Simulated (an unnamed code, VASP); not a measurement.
**HBr in VASP and in the unnamed code**

Contents of POSCAR:

```
HBr
1.0
   -2.6850000000      2.8558150000      0.0000000000
    2.6850000000      0.0000000000      3.0479820000
    2.6850000000      2.8558150000      0.0000000000
H Br
1 1
Direct
    0.0000000000      0.0000000000      0.0000000000
    0.5000000000      0.0000000000      0.5000000000
```

The input INCAR.step1:

```
SYSTEM = HBr
PREC     = Accurate       ! precision mode
ENCUT    = 520            ! plane-wave cutoff, eV
EDIFF    = 1E-5           ! SCF threshold, eV
ISMEAR   = -1             ! smearing method
SIGMA    = 0.1            ! smearing width, eV
LREAL    = .False.        ! projectors in reciprocal space
LASPH    = .True.         ! aspherical terms in the spheres
NELM     = 150            ! most SCF steps
ALGO     = Normal         ! electronic algorithm
ISIF     = 2              ! what is computed and relaxed
LWAVE    = .True.         ! write WAVECAR
LNONCOLLINEAR= .True.         ! non-collinear magnetism
MAGMOM   = 0 0 0 0 0 0    ! initial moments
LORBIT   = 11             ! projections on sites
LSORBIT  = .True.         ! spin-orbit coupling
GGA_COMPAT= .False.      
LORBMOM  = .True.       
GGA      = PE             ! functional
NBANDS   = 20             ! bands
```

Contents of INCAR.step2:

```
SYSTEM = HBr
PREC     = Accurate       ! precision mode
ENCUT    = 520            ! plane-wave cutoff, eV
EDIFF    = 1E-6           ! SCF threshold, eV
ISMEAR   = -1             ! smearing method
SIGMA    = 0.1            ! smearing width, eV
LREAL    = .False.        ! projectors in reciprocal space
LASPH    = .True.         ! aspherical terms in the spheres
NELM     = 150            ! most SCF steps
ALGO     = Normal         ! electronic algorithm
ISIF     = 2              ! what is computed and relaxed
LWAVE    = .False.        ! write WAVECAR
LCHARG   = .True.         ! write CHGCAR
LNONCOLLINEAR= .True.         ! non-collinear magnetism
MAGMOM   = 0 0 0 0 0 0    ! initial moments
LORBIT   = 11             ! projections on sites
LSORBIT  = .True.         ! spin-orbit coupling
GGA_COMPAT= .False.      
LORBMOM  = .True.       
GGA      = PE             ! functional
LHFCALC  = .True.         ! exact exchange
HFSCREEN = 0.2079         ! screening, 1/A
PRECFOCK = Normal       
LVHAR    = .True.       
ISTART   = 1            
NBANDS   = 20             ! bands
```

Contents of KPOINTS:

```
Automatic mesh
0
Gamma
  4 4 4
  0 0 0
```

Input for the unnamed code:

```yaml
crystal:
  lattice:
    - [-2.685, 2.855815, 0.0]
    - [2.685, 0.0, 3.047982]
    - [2.685, 2.855815, 0.0]
  atoms:
    - { symbol: H, position: [0.0, 0.0, 0.0] }
    - { symbol: Br, position: [0.5, 0.0, 0.5] }
kpoints:
  mp_grid: { grid: [4, 4, 4], shift: [0, 0, 0] }
magnetization:
  noncollinear: true
  spin_orbit: true
scf:
  occupations: { method: fermi_dirac }
hamiltonian:
  pseudopotentials: { kind: paw_fr }
  xc: hse06
basis:
  ecutwfc: 420
  fft_grid_basis: typed
output:
  forces: true
  stress: true
  eigenvalues: true
  bader: true
  populations: true
  elf: true
  write_potential: true
  volumetric_format: npy
  dos:
    e_range: [-12, 8]
    de: 0.05
    projected: { site_lists: { Br: [Br], H: [H] } }
    method: { smearing: { sigma: 0.1, scheme: gaussian } }
```

Alike in both runs: task single point; functional HSE06; k mesh 4 × 4 × 4; non-collinear spin, spin-orbit coupling.

```csv
,VASP,unnamed code
version,VASP 6.6.1,unnamed code
potentials or method,"VASP PAW PBE potentials, release 64 (H, Br)",PAW plane waves
plane-wave cutoff (eV),520,420
occupations,"fermi-dirac, width 0.1 eV",fermi-dirac
valence electrons in the cell,8,8
```

|  | VASP | unnamed code | unnamed code less VASP |
| --- | --- | --- | --- |
| pressure (GPa) | -8.2 | -8.2 | +0.02 |
| traceless stress, the component that is largest in VASP (GPa) | -5.27 | -5.26 | +0.009 |

The unnamed code's warnings: filled band counts differ across k points, stress exchange threshold loose, stress scf threshold loose.

The k mesh is coarse, so the values compare programs but aren't converged.
